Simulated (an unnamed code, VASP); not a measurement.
**Two plane-wave programs on La2Zn5Si**

INCAR

```
SYSTEM = La2Zn5Si
ALGO     = Normal         ! electronic algorithm
EDIFF    = 1E-6           ! SCF threshold, eV
ENCUT    = 520            ! plane-wave cutoff, eV
GGA      = PE             ! functional
ISIF     = 2              ! what is computed and relaxed
ISMEAR   = -1             ! smearing method
LASPH    = .TRUE.         ! aspherical terms in the spheres
LCHARG   = .FALSE.        ! write CHGCAR
LREAL    = Auto         
LUSENCCL = .FALSE.      
LWAVE    = .FALSE.        ! write WAVECAR
NBANDS   = 100            ! bands
NELM     = 100            ! most SCF steps
PREC     = Accurate       ! precision mode
SIGMA    = 0.1            ! smearing width, eV
```

KPOINTS

```
k-points
0
G
  7 7 4
  0 0 0
```

The input POSCAR:

```
La2Zn5Si
1.0
    4.4627410000      0.0000000000      0.0000000000
    2.2313700000     -8.2481350000      0.0000000000
    0.0000000000      0.0000000000     -8.9863240000
La Si Zn
4 2 10
Direct
    0.7941000000      0.4118000000      0.7500000000
    0.2059000000      0.5882000000      0.2500000000
    0.0000000000      0.0000000000      0.0000000000
    0.0000000000      0.0000000000      0.5000000000
    0.4441400000      0.1117200000      0.7500000000
    0.5558600000      0.8882800000      0.2500000000
    0.1853700000      0.6292600000      0.8915100000
    0.8146300000      0.3707400000      0.3915100000
    0.8146300000      0.3707400000      0.1084900000
    0.1853700000      0.6292600000      0.6084900000
    0.3429500000      0.3141000000      0.9861200000
    0.6570500000      0.6859000000      0.4861200000
    0.6570500000      0.6859000000      0.0138800000
    0.3429500000      0.3141000000      0.5138800000
    0.6041100000      0.7917800000      0.7500000000
    0.3958900000      0.2082200000      0.2500000000
```

Input for the unnamed code:

```yaml
crystal:
  lattice:
    - [4.462741, 0.0, 0.0]
    - [2.23137, -8.248135, 0.0]
    - [0.0, 0.0, -8.986324]
  atoms:
    - { symbol: La, position: [0.7941, 0.4118, 0.75] }
    - { symbol: La, position: [0.2059, 0.5882, 0.25] }
    - { symbol: La, position: [0.0, 0.0, 0.0] }
    - { symbol: La, position: [0.0, 0.0, 0.5] }
    - { symbol: Si, position: [0.44414, 0.11172, 0.75] }
    - { symbol: Si, position: [0.55586, 0.88828, 0.25] }
    - { symbol: Zn, position: [0.18537, 0.62926, 0.89151] }
    - { symbol: Zn, position: [0.81463, 0.37074, 0.39151] }
    - { symbol: Zn, position: [0.81463, 0.37074, 0.10849] }
    - { symbol: Zn, position: [0.18537, 0.62926, 0.60849] }
    - { symbol: Zn, position: [0.34295, 0.3141, 0.98612] }
    - { symbol: Zn, position: [0.65705, 0.6859, 0.48612] }
    - { symbol: Zn, position: [0.65705, 0.6859, 0.01388] }
    - { symbol: Zn, position: [0.34295, 0.3141, 0.51388] }
    - { symbol: Zn, position: [0.60411, 0.79178, 0.75] }
    - { symbol: Zn, position: [0.39589, 0.20822, 0.25] }
  symmetry: { tolerance: 0.0003 }
kpoints:
  mp_grid: { grid: [7, 7, 4], shift: [0, 0, 0] }
magnetization:
  spin_polarized: false
scf:
  occupations: { method: fermi_dirac }
  lower_state_search: "off"
  max_iter: 200
hamiltonian:
  pseudopotentials: { kind: paw }
  xc: pbe
basis:
  ecutwfc: 420
  fft_grid_basis: typed
output:
  forces: true
  stress: true
  eigenvalues: true
  bader: true
  populations: true
  elf: true
  write_potential: true
  volumetric_format: npy
  dos:
    e_range: [-12, 8]
    de: 0.05
    projected: { site_lists: { La: [La], Si: [Si], Zn: [Zn] } }
  write_density: true
checkpoint:
  read: saved_state
```

Alike in both runs: task single point; functional PBE; k mesh 7 × 7 × 4; no spin polarisation.

|  | VASP | unnamed code |
| --- | --- | --- |
| version | VASP 6.6.1 | unnamed code |
| potentials or method | VASP PAW PBE potentials, release 64 (La, Si, Zn) | PAW plane waves |
| plane-wave cutoff (eV) | 520 | 420 |
| occupations | fermi-dirac, width 0.1 eV | fermi-dirac |
| valence electrons in the cell | 172 | 172 |

|  | VASP | unnamed code | unnamed code less VASP |
| --- | --- | --- | --- |
| pressure (GPa) | 0.0 | -0.1 | -0.08 |
| traceless stress, the component that is largest in VASP (GPa) | 1.33 | 1.33 | +0.001 |
| rms of the force components (eV/Å) | 0.298 | 0.293 | -0.0050 |

Atom by atom the forces differ by 0.006 eV/Å (rms over components).

Neither program's run includes spin-orbit coupling.

Time and hardware:

|  | unnamed code | VASP |
| --- | --- | --- |
| wall time | 293 s | not given |
| run on | 1 thread | 1 MPI rank |
| processor | Arm Neoverse V2 | AMD EPYC 7R13 (Zen 3) |
| GPUs | none | 1 NVIDIA H100 GPU |
| launch command | `dft run input.yaml --threads 1 --pin off --max-ram 2560MiB --backend cpu --events-out ev --progress --plain --runs-dir out` | `mpirun -np 1 vasp_std > vasp.out` |

Each time is that of a single run on a shared host, so it is rough. A run may also have computed things that aren't shown. The unnamed code was a development build. These times show the scale of the cost.
